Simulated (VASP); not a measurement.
# HfSiO4 (P2_1/m) in VASP: single point with PBE

Aim: the single point of HfSiO4 with PBE.

Program: VASP 6.6.1. These are calculated values, not measurements. Logs are shortened: lines on timing, memory, paths and dates and some standing lists are left out, and cuts for length are marked.

## Step 1: The cell of the first run

Symmetry: P2_1/m, No. 11, monoclinic system. Conventional cell: a = 5.431 Å, b = 3.632 Å, c = 6.871 Å, α = 90.00°, β = 102.09°, γ = 90.00°. Within 2.6 Å of Hf (site symmetry m) lie 7 O at 1.93 to 2.46 Å. O (site symmetry m) has 1 Si at 1.70 Å and 1 Hf at 2.27 Å within 2.3 Å. Within 2.3 Å of O (site symmetry m) lie 1 Si at 1.72 Å and 2 Hf at 2.04 Å and 2 O at 2.28 Å. O (site symmetry m) has 1 Si at 1.64 Å and 1 Hf at 1.93 Å within 2.2 Å. Within 2.7 Å of O (site symmetry m) lie 2 Si at 1.85 Å and 1 Hf at 2.17 Å and 6 O at 2.28 to 2.64 Å. Si (site symmetry m) has 5 O at 1.64 to 1.85 Å within 2.2 Å.

## Step 2: Single point, PBE

Contents of INCAR:

```
SYSTEM = HfSiO4
PREC     = Accurate       ! precision mode
ENCUT    = 520            ! plane-wave cutoff, eV
EDIFF    = 1E-6           ! SCF threshold, eV
ISMEAR   = -1             ! smearing method
SIGMA    = 0.02           ! smearing width, eV
LREAL    = .False.        ! projectors in reciprocal space
LASPH    = .True.         ! aspherical terms in the spheres
NELM     = 100            ! most SCF steps
ALGO     = Normal         ! electronic algorithm
ISIF     = 2              ! what is computed and relaxed
LWAVE    = .False.        ! write WAVECAR
LCHARG   = .False.        ! write CHGCAR
GGA      = PE             ! functional
NBANDS   = 50             ! bands
```

Contents of KPOINTS:

```
Automatic mesh
0
Gamma
  6 8 4
  0 0 0
```

Contents of POSCAR:

```
HfSiO4
1.0
    5.4029335434      0.0000000000      0.5481491604
    0.0000000000      3.6315844115      0.0000000000
    0.7542063595      0.0000000000      6.8297641885
Hf O Si
2 8 2
Direct
    0.2684515587      0.2500000000      0.1941884740
    0.7315484413      0.7500000000      0.8058115260
    0.4180643516      0.2500000000      0.8604010429
    0.5819356484      0.7500000000      0.1395989571
    0.1075636150      0.7500000000      0.1652152569
    0.8924363850      0.2500000000      0.8347847431
    0.2962359068      0.2500000000      0.4700072932
    0.7037640932      0.7500000000      0.5299927068
    0.1399774280      0.7500000000      0.7294789872
    0.8600225720      0.2500000000      0.2705210128
    0.2025826064      0.2500000000      0.7128502370
    0.7974173936      0.7500000000      0.2871497630
```

Potentials or basis: VASP PAW PBE potentials, release 64 (Hf_pv, O, Si).

On the command line:

```
$ cat potpaw_PBE.64/Hf_pv/POTCAR potpaw_PBE.64/O/POTCAR potpaw_PBE.64/Si/POTCAR > POTCAR
$ mpirun -np 1 vasp_std > vasp.out
```

OUTCAR:

```text
SYSTEM = HfSiO4
   PREC = Accurate
   ENCUT = 520
   EDIFF = 1E-6
   ISMEAR = -1
   LREAL = .False.
   LASPH = .True.
   NELM = 100
   ISIF = 2
   GGA = PE

 ion  position               nearest neighbor table
   1  0.268  0.250  0.194-   7 1.93   5 2.04   5 2.04  10 2.17   3 2.27   4 2.46   4 2.46  12 3.09
                            12 3.09  11 3.40  11 3.51   2 3.73   2 3.73
   2  0.732  0.750  0.806-   8 1.93   6 2.04   6 2.04   9 2.17   4 2.27   3 2.46   3 2.46  11 3.09
                            11 3.09  12 3.40  12 3.51   1 3.73   1 3.73
   3  0.418  0.250  0.860-  11 1.70   1 2.27   2 2.46   2 2.46
   4  0.582  0.750  0.140-  12 1.70   2 2.27   1 2.46   1 2.46
   5  0.108  0.750  0.165-  12 1.72   1 2.04   1 2.04
   6  0.892  0.250  0.835-  11 1.72   2 2.04   2 2.04
   7  0.296  0.250  0.470-  11 1.64   1 1.93
   8  0.704  0.750  0.530-  12 1.64   2 1.93
   9  0.140  0.750  0.729-  11 1.85  11 1.85   2 2.17
  10  0.860  0.250  0.271-  12 1.85  12 1.85   1 2.17
  11  0.203  0.250  0.713-   7 1.64   3 1.70   6 1.72   9 1.85   9 1.85   2 3.09   2 3.09   1 3.40
                             1 3.51
  12  0.797  0.750  0.287-   8 1.64   4 1.70   5 1.72  10 1.85  10 1.85   1 3.09   1 3.09   2 3.40
                             2 3.51

  LATTYP: Found a simple monoclinic cell.
 ALAT       =     5.4306683177
 B/A-ratio  =     0.6687177708
 C/A-ratio  =     1.2652736007
 COS(beta)  =    -0.2095275431

  Lattice vectors:

 A1 = (   5.4029335434,   0.0000000000,   0.5481491604)
 A2 = (   0.0000000000,  -3.6315844115,   0.0000000000)
 A3 = (  -0.7542063595,   0.0000000000,  -6.8297641885)

Analysis of symmetry for initial positions (statically):
=====================================================================
 Subroutine PRICEL returns:
 Original cell was already a primitive cell.

 Routine SETGRP: Setting up the symmetry group for a
 simple monoclinic supercell.

 Subroutine GETGRP returns: Found  4 space group operations
 (whereof  2 operations were pure point group operations)
 out of a pool of  4 trial point group operations.

The static configuration has the point symmetry S_2 .
 The point group associated with its full space group is C_2h.

Analysis of symmetry for dynamics (positions and initial velocities):
=====================================================================
 Subroutine PRICEL returns:
 Original cell was already a primitive cell.

 Routine SETGRP: Setting up the symmetry group for a
 simple monoclinic supercell.

 Subroutine GETGRP returns: Found  4 space group operations
 (whereof  2 operations were pure point group operations)
 out of a pool of  4 trial point group operations.

The dynamic configuration has the point symmetry S_2 .
 The point group associated with its full space group is C_2h.

 Subroutine INISYM returns: Found  4 space group operations
 (whereof  2 operations are pure point group operations),
 and found     1 'primitive' translations

----------------------------------------------------------------------------------------

                                     Primitive cell

  volume of cell :     132.5069

  direct lattice vectors                    reciprocal lattice vectors
     5.402933543  0.000000000  0.548149160     0.187181728  0.000000000 -0.020670355
     0.000000000  3.631584411  0.000000000     0.000000000  0.275361905  0.000000000
     0.754206360  0.000000000  6.829764189    -0.015022994  0.000000000  0.148076919

  length of vectors
     5.430668318  3.631584411  6.871281256     0.188319577  0.275361905  0.148837039

  position of ions in fractional coordinates (direct lattice)
     0.268451559  0.250000000  0.194188474
     0.731548441  0.750000000  0.805811526
     0.418064352  0.250000000  0.860401043
     0.581935648  0.750000000  0.139598957
     0.107563615  0.750000000  0.165215257
     0.892436385  0.250000000  0.834784743
     0.296235907  0.250000000  0.470007293
     0.703764093  0.750000000  0.529992707
     0.139977428  0.750000000  0.729478987
     0.860022572  0.250000000  0.270521013
     0.202582606  0.250000000  0.712850237
     0.797417394  0.750000000  0.287149763

  ion indices of the primitive-cell ions
   primitive index   ion index
                 1           1
                 2           2
                 3           3
                 4           4
                 5           5
                 6           6
                 7           7
                 8           8
                 9           9
                10          10
                11          11
                12          12

----------------------------------------------------------------------------------------

 KPOINTS: Automatic mesh

Automatic generation of k-mesh.
 Grid dimensions read from file:
 generate k-points for:    6    8    4

 Generating k-lattice:

  Cartesian coordinates                     Fractional coordinates (reciprocal lattice)
     0.031196955  0.000000000 -0.003445059     0.166666667  0.000000000  0.000000000
     0.000000000  0.034420238  0.000000000     0.000000000  0.125000000  0.000000000
    -0.003755749  0.000000000  0.037019230     0.000000000  0.000000000  0.250000000

  Length of vectors
     0.031386596  0.034420238  0.037209260

  Shift w.r.t. Gamma in fractional coordinates (k-lattice)
     0.000000000  0.000000000  0.000000000

 Subroutine IBZKPT returns following result:
 ===========================================

 Found     70 irreducible k-points:

 Following reciprocal coordinates:
            Coordinates               Weight
  0.000000  0.000000  0.000000      1.000000
  0.166667  0.000000  0.000000      2.000000
  0.333333  0.000000  0.000000      2.000000
  0.500000  0.000000 -0.000000      1.000000
  0.000000  0.125000  0.000000      2.000000
  0.166667  0.125000  0.000000      4.000000
[... 16 lines left out ...]
  0.333333  0.000000  0.250000      2.000000
  0.500000  0.000000  0.250000      2.000000
 [... further k-points ...]
   k-points           NKPTS =     70   k-points in BZ     NKDIM =     70   number of bands    NBANDS=     50
   number of dos      NEDOS =    301   number of ions     NIONS =     12
   total plane-waves  NPLWV =  60480
   dimension x,y,z NGX =    40 NGY =   28 NGZ =   54
   dimension x,y,z NGXF=    80 NGYF=   56 NGZF=  108
   ions per type =               2   8   2
   NGX,Y,Z   is equivalent  to a cutoff of  12.24, 12.82, 13.06 a.u.
   NGXF,Y,Z  is equivalent  to a cutoff of  24.49, 25.64, 26.13 a.u.
 SYSTEM =  HfSiO4
   PREC   = accura    normal or accurate (medium, high low for compatibility)
   ISTART =      0    job   : 0-new  1-cont  2-samecut
   ICHARG =      2    charge: 1-file 2-atom 10-const
   ISPIN  =      1    spin polarized calculation?
   LNONCOLLINEAR =      F non collinear calculations
   LSORBIT =      F    spin-orbit coupling
   LASPH  =      T    aspherical Exc in radial PAW
   ENCUT  =  520.0 eV  38.22 Ry    6.18 a.u.  10.10  6.75 12.78*2*pi/ulx,y,z
   NELM   =    100;   NELMIN=  2; NELMDL= -5     # of ELM steps
   EDIFF  = 0.1E-05   stopping-criterion for ELM
   LREAL  =      F    real-space projection
[... 7 lines left out ...]
   TEBEG  =    0.0;   TEEND  =   0.0 temperature during run
   PSTRESS=    0.0 pullay stress
   NELECT =      76.0000    total number of electrons
   NUPDOWN=      -1.0000    fix difference up-down
   EMIN   =  10.00;   EMAX   =-10.00  energy-range for DOS
   EFERMI =   0.00;   METHOD = LEGACY
   ISMEAR =    -1;   SIGMA  =   0.02  broadening in eV -4-tet -1-fermi 0-gaus
   EFERMI_NEDOS =   21; number of points for ismear=-14 and -15
   IALGO  =     38    algorithm
   IMIX   =      4    mixing-type and parameters
     AMIX     =   0.40;   BMIX     =  1.00
     AMIX_MAG =   1.60;   BMIX_MAG =  1.00
  volume/ion in A,a.u.               =      11.04        74.52
  Fermi-wavevector in a.u.,A,eV,Ry     =   1.360191  2.570388 25.172405  1.850120
  Thomas-Fermi vector in A             =   2.486874
   LORBIT       =      0    0 simple, 1 ext, 2 COOP (PROOUT), +10 PAW based schemes
   GGA     = PE    functional components
   LHFCALC =     F    Hartree Fock is set to
   AEXX    =    0.0000 exact exchange contribution
   IVDW    =     0    specifies the selected vdW correction
   LEPSILON=     F    determine dielectric tensor
   LRPA    =     F    only Hartree local field effects (RPA)
 non-spin polarized calculation
  energy-cutoff  :      520.00
  volume of cell :      132.51
 maximum number of plane-waves:      3600
   NGX = 21   NGY = 13   NGZ = 25

 number of electron      76.0000025 magnetization

 Free energy of the ion-electron system (eV)
  ---------------------------------------------------
  ext. energy  EPLUGINS =         0.00000000
  ---------------------------------------------------
  free energy    TOTEN  =      -106.21034677 eV

  energy without entropy =     -106.21034677  energy(sigma->0) =     -106.21034677

 E-fermi :   4.0354     XC(G=0): -10.9564

 val. band max:        3.6300705827   @ k =   0.0000   0.3750   0.5000
 cond. band min:       8.2553812141   @ k =   0.0000   0.2500   0.5000
 fundamental gap:      4.6253106314
 Fermi energy:         4.0354361114

 k-point     1 :       0.0000    0.0000    0.0000
  band No.  band energies     occupation
      1     -26.1852      2.00000
      2     -26.1843      2.00000
      3     -26.1563      2.00000
      4     -26.0746      2.00000
      5     -25.9957      2.00000
      6     -25.9796      2.00000
[... 42 lines left out ...]
     49      12.1685      0.00000
     50      12.7205      0.00000

 k-point     2 :       0.1667    0.0000    0.0000
  band No.  band energies     occupation
      1     -26.1882      2.00000
      2     -26.1822      2.00000
      3     -26.1563      2.00000
      4     -26.0760      2.00000
      5     -25.9955      2.00000
      6     -25.9798      2.00000
[... 1158 lines left out ...]
 k-point    24 :       0.5000    0.0000    0.2500
  band No.  band energies     occupation
      1     -26.1954      2.00000
      2     -26.1801      2.00000
      3     -26.1566      2.00000
      4     -26.0775      2.00000
      5     -25.9948      2.00000
      6     -25.9802      2.00000
[... 42 lines left out ...]
     49      11.9641      0.00000
     50      12.0963      0.00000

 [... further k-points ...]
[... 5 lines left out ...]
  --------------------------------------------------------------------------------------
  -------------------------------------------------------------------------------------
  Total       -0.9880887     -1.4022642     -1.0577876      0.0000000      0.0000000      0.0312879
  in kB      -11.9472540    -16.9551649    -12.7900036      0.0000000      0.0000000      0.3783102
  external PRESSURE =     -13.8974742 kB  Pullay stress =       0.0000000 kB

 VOLUME and BASIS-vectors are now :
 -----------------------------------------------------------------------------
  energy-cutoff  :      520.00
  volume of cell :      132.51
      direct lattice vectors                 reciprocal lattice vectors
     5.402933543  0.000000000  0.548149160     0.187181728  0.000000000 -0.020670355
     0.000000000  3.631584411  0.000000000     0.000000000  0.275361905  0.000000000
     0.754206360  0.000000000  6.829764189    -0.015022994  0.000000000  0.148076919

 POSITION                                       TOTAL-FORCE (eV/Angst)
 -----------------------------------------------------------------------------------
      1.59688      0.90790      1.47341        -0.083088     -0.000000      0.045822
      4.56026      2.72369      5.90450         0.083088      0.000000     -0.045822
      2.90769      0.90790      6.10550         0.071988     -0.000000      0.107986
      3.24945      2.72369      1.27242        -0.071988      0.000000     -0.107986
      0.70577      2.72369      1.18734         0.145188      0.000000      0.036057
      5.45137      0.90790      6.19057        -0.145188      0.000000     -0.036057
      1.95503      0.90790      3.37242        -0.033049      0.000000     -0.234360
      4.20211      2.72369      4.00549         0.033049     -0.000000      0.234360
      1.30647      2.72369      5.05890        -0.102890      0.000000      0.022284
      4.85067      0.90790      2.31902         0.102890     -0.000000     -0.022284
      1.63218      0.90790      4.97964        -0.017635     -0.000000      0.001353
      4.52496      2.72369      2.39827         0.017635      0.000000     -0.001353
 -----------------------------------------------------------------------------------
    total drift:                               -0.000000     -0.000000      0.000000

  FREE ENERGIE OF THE ION-ELECTRON SYSTEM (eV)
  ---------------------------------------------------
  free  energy   TOTEN  =      -106.2103467676 eV

  energy  without entropy=     -106.2103467675  energy(sigma->0) =     -106.21034677
```

Run time: 12 min. Hardware: 1 thread of Intel Xeon (Emerald Rapids), shared host; peak memory 0.48 GiB.

What came out:

| Property | Result |
| --- | --- |
| Free energy | -106.2103 eV |
| Pressure | -1.4 GPa |
| Largest force | 0.237 eV/Å |
| Band gap on the k mesh | 4.63 eV (least direct gap 4.72 eV) |

Forces in eV/Å, atoms in the order of the input:
```
Hf  -0.083  0.000  0.046
Hf   0.083  0.000 -0.046
O    0.072  0.000  0.108
O   -0.072  0.000 -0.108
O    0.145  0.000  0.036
O   -0.145  0.000 -0.036
O   -0.033  0.000 -0.234
O    0.033  0.000  0.234
O   -0.103  0.000  0.022
O    0.103  0.000 -0.022
Si  -0.018  0.000  0.001
Si   0.018  0.000 -0.001
```

Levels at points of the mesh, in eV from the valence-band top:
```csv
k point,band 36,band 37,band 38,band 39,band 40,band 41
"(0.00, 0.00, 0.00)",-0.85,-0.74,-0.47,4.64,4.86,5.20
"(0.50, 0.00, 0.00)",-0.88,-0.68,-0.18,5.08,5.11,5.38
"(0.00, 0.50, 0.00)",-1.21,-0.33,-0.33,5.12,5.12,5.53
"(0.50, 0.50, 0.00)",-0.96,-0.34,-0.34,5.02,5.02,5.82
"(0.00, 0.00, 0.50)",-0.79,-0.70,-0.61,5.00,5.07,5.12
"(0.50, 0.00, 0.50)",-0.80,-0.47,-0.33,4.94,5.08,5.29
"(0.00, 0.50, 0.50)",-1.22,-0.04,-0.04,4.89,4.89,5.66
"(0.50, 0.50, 0.50)",-1.08,-0.09,-0.09,5.03,5.03,5.61
```

Caveat: spin-orbit coupling is left out, which moves the levels of the heavy elements.
